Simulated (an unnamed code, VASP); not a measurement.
# Two plane-wave programs on AlFe3

POSCAR

```
AlFe3
1.0
    3.6392911100      0.0000000000      0.0000000000
    0.0000000000      3.6392911100      0.0000000000
    0.0000000000      0.0000000000      3.6392911100
Al Fe
1 3
Direct
    0.0000000000      0.0000000000      0.0000000000
    0.0000000000      0.5000000000      0.5000000000
    0.5000000000      0.0000000000      0.5000000000
    0.5000000000      0.5000000000      0.0000000000
```

Contents of INCAR.step1:

```
ALGO = Normal
EDIFF = 1E-4
ENCUT = 520
GGA = PE
ISMEAR = 0
ISPIN = 2
LASPH = True
LCHARG = False
LMAXMIX = 4
LREAL = False
LWAVE = True
MAGMOM = 0 4 4 4
NBANDS = 26
NELM = 150
PREC = Accurate
SIGMA = 0.1
```

The input INCAR.step2:

```
ALGO = Normal
EDIFF = 1E-7
ENCUT = 520
ISIF = 2
ISMEAR = 0
ISPIN = 2
ISTART = 1
LASPH = True
LCHARG = False
LMAXMIX = 4
LMIXTAU = True
LORBIT = 11
LREAL = False
LWAVE = False
MAGMOM = 0 4 4 4
METAGGA = R2SCAN
NBANDS = 26
NELM = 150
PREC = Accurate
SIGMA = 0.1
```

The input KPOINTS:

```
k-points
0
Gamma
  12 12 12
```

Input for the unnamed code:

```yaml
crystal:
  lattice:
    - [3.63929111, 0.0, 0.0]
    - [0.0, 3.63929111, 0.0]
    - [0.0, 0.0, 3.63929111]
  atoms:
    - { symbol: Al, position: [0.0, 0.0, 0.0] }
    - { symbol: Fe, position: [0.0, 0.5, 0.5], spin: 4.0 }
    - { symbol: Fe, position: [0.5, 0.0, 0.5], spin: 4.0 }
    - { symbol: Fe, position: [0.5, 0.5, 0.0], spin: 4.0 }
basis:
  ecutwfc: 500
kpoints:
  mp_grid: { grid: [12, 12, 12] }
hamiltonian:
  xc: r2scan
scf:
  occupations: { method: gaussian, width: 0.1 }
  lower_state_search: "off"
output:
  forces: true
  stress: true
  eigenvalues: true
  populations: true
magnetization:
  spin_polarized: true
```

Alike in both runs: task single point; functional r2SCAN; k mesh 12 × 12 × 12; occupations gaussian, width 0.1 eV; collinear spin.

```csv
,VASP,unnamed code
version,VASP 6.6.1,unnamed code
potentials or method,"VASP PAW PBE potentials, release 64 (Al, Fe)","scalar-relativistic, plane waves, PAW"
plane-wave cutoff (eV),520,500
valence electrons in the cell,27,51
```

```tsv
	VASP	unnamed code	unnamed code less VASP
gap on the k mesh at the Fermi level (eV)	none	none	-
pressure (GPa)	0.2	0.5	+0.30
net moment per atom (μB)	1.80	1.80	+0.001
size of the moment on the site where the two differ most (μB)	0.12	0.17	+0.054
```

VASP's potentials were made for PBE, not for r2SCAN. Site moments also hang on the region over which each program counts them. A gap of «none» marks a metal or a gap that the smearing closes. With one functional, cell and mesh, what is left measures potentials, basis and numerics. VASP's potentials hold 27 valence electrons a cell and the unnamed code's 51, so a difference there can come from the potentials and not from the codes. The unnamed code's warnings: stability check not made.

Cost of the runs:

- unnamed code: 66 s of wall time on 1 thread of an Arm Neoverse V2, started by `dft run input.yaml --threads 1 --pin off --max-ram 2560MiB --backend cpu --events-out ev --progress --plain --runs-dir out`.

Each run was timed once on a host shared with other jobs, which can slow it. A run may also have computed things that aren't shown. The unnamed code was a development build. These times show the scale of the cost.
